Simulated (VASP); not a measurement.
Crystal: BeS.

```xyz
2
Lattice="0.0899 2.4268 2.4268 2.4268 0.0899 2.4268 2.4268 2.4268 0.0899" Properties=species:S:1:pos:R:3 pbc="T T T"
Be    0.0105    0.0105    0.0105
S     1.2254    1.2254    1.2254
```

This cell differs from its parent crystal: epitaxial 111 strain -4.0%.

Program: VASP 6.6.1. Alike in all runs: task single point; potentials or basis VASP PAW PBE potentials, release 64 (Be, S); no spin polarisation; cell as given; cutoff (eV) 520. Hardware: 1 thread of Intel Xeon 6975P-C, on a shared host.

Problem. Order these runs on this cell by their wall time, lowest first.
A. level r2SCAN; k mesh 10 × 10 × 10; smearing gaussian 0.01 eV
B. level PBE; k mesh 6 × 6 × 6; smearing gaussian 0.01 eV
C. level PBE; k mesh 10 × 10 × 10; smearing fermi-dirac 0.02 eV

Solution. B (10 s), C (36 s), A (120 s).
